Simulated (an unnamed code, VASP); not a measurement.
# Two plane-wave programs on HfS2

```
Hf S
1.0
     3.61800    0.00000    0.00000
    -1.80900    3.13328    0.00000
     0.00000    0.00000   32.00000
Hf S
1 2
Direct
  0.00000 0.00000 0.50000
  0.33333 0.66667 0.54667
  0.66667 0.33333 0.45333
```

Alike in both runs: task single point; functional PBE; dispersion D3(BJ); k mesh 9 × 9 × 1; occupations gaussian, width 0.02 eV; no spin polarisation.

```csv
,VASP,unnamed code
version,VASP 6.6.1,unnamed code
potentials or method,"VASP PAW PBE potentials, release 64 (Hf_pv, S), cutoff 400 eV","scalar-relativistic, plane waves, PAW"
valence electrons in the cell,22,38
```

The unnamed code gave:

* gap on the k mesh at the Fermi level (eV): 1.12
* least direct gap on the mesh (eV): 2.04
* rms of the force components (eV/Å): 0.213

**Question.** Which values does VASP return?

**Answer.** gap on the k mesh at the Fermi level (eV): 1.14; least direct gap on the mesh (eV): 2.06; rms of the force components (eV/Å): 0.243.

Atom by atom the forces differ by 0.030 eV/Å (rms over components). VASP's potentials hold 22 valence electrons a cell and the unnamed code's 38, so a difference there can come from the potentials and not from the codes.

Neither program's run includes spin-orbit coupling.

Run times:

- unnamed code: 6.5 s of wall time on 1 thread of an Arm Neoverse V2, started by `dft run input.yaml --threads 1 --pin off --max-ram 3072MiB --backend cpu --events-out ev --progress --plain --runs-dir out`.

Each run was timed once on a shared host, so it is rough. A time includes anything else that the run computed. The unnamed code was a development build. These times show the scale of the cost.
